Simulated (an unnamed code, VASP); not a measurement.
# One calculation of Hf2TeW2S, two programs

```xyz
6
Lattice="4.6414 0.0000 0.0000 -2.3207 4.0195 0.0000 0.0000 0.0000 6.4002" Properties=species:S:1:pos:R:3 pbc="T T T"
Hf    0.0000    2.6797    3.9927
Hf    2.3207    1.3398    2.4075
Te    0.0000    0.0000    0.0000
W     0.0000    2.6797    0.3614
W     2.3207    1.3398    6.0387
S     0.0000    0.0000    3.2001
```

Alike in both runs: functional PBE; k mesh 6 × 6 × 2; occupations gaussian, width 0.1 eV; no spin polarisation.

The unnamed code relaxed the structure, and its values are those at the end. VASP's run is a single point on that final structure, the one shown.

|  | VASP | unnamed code |
| --- | --- | --- |
| version | VASP 6.6.1 | unnamed code |
| potentials or method | VASP PAW PBE potentials, release 64 (Hf_pv, Te, W_sv, S) | scalar-relativistic, plane waves, PAW |
| plane-wave cutoff (eV) | 520 | 420 |
| valence electrons in the cell | 60 | 102 |

```csv
,VASP,unnamed code,unnamed code less VASP
gap on the k mesh at the Fermi level (eV),none,none,-
pressure (GPa),-0.3,0.1,+0.34
rms of the force components (eV/Å),0.012,0.005,-0.0064
```

A gap of «none» marks a metal or a gap that the smearing closes. With one functional, cell and mesh, what is left measures potentials, basis and numerics. VASP's potentials hold 60 valence electrons a cell and the unnamed code's 102, so a difference there can come from the potentials and not from the codes.

The k mesh is coarse, so the values compare programs but aren't converged. Neither program's run includes spin-orbit coupling.

Run times:

|  | unnamed code | VASP |
| --- | --- | --- |
| wall time | 8.0 min | not given |
| run on | 1 thread | 1 core |
| processor | Intel Xeon at 2.5 GHz (Skylake/Cascade Lake) | Intel Xeon Platinum 8488C (Sapphire Rapids) |
| launch command | `dft run input.yaml --threads 1 --pin off --max-ram 2560MiB --backend cpu --events-out ev --progress --plain --runs-dir out` | `mpirun -np 1 vasp_std > vasp.out` |

Each time is that of a single run on a shared host, so it is rough. The unnamed code's time covers its whole relaxation, of 25 steps. The unnamed code was a development build.
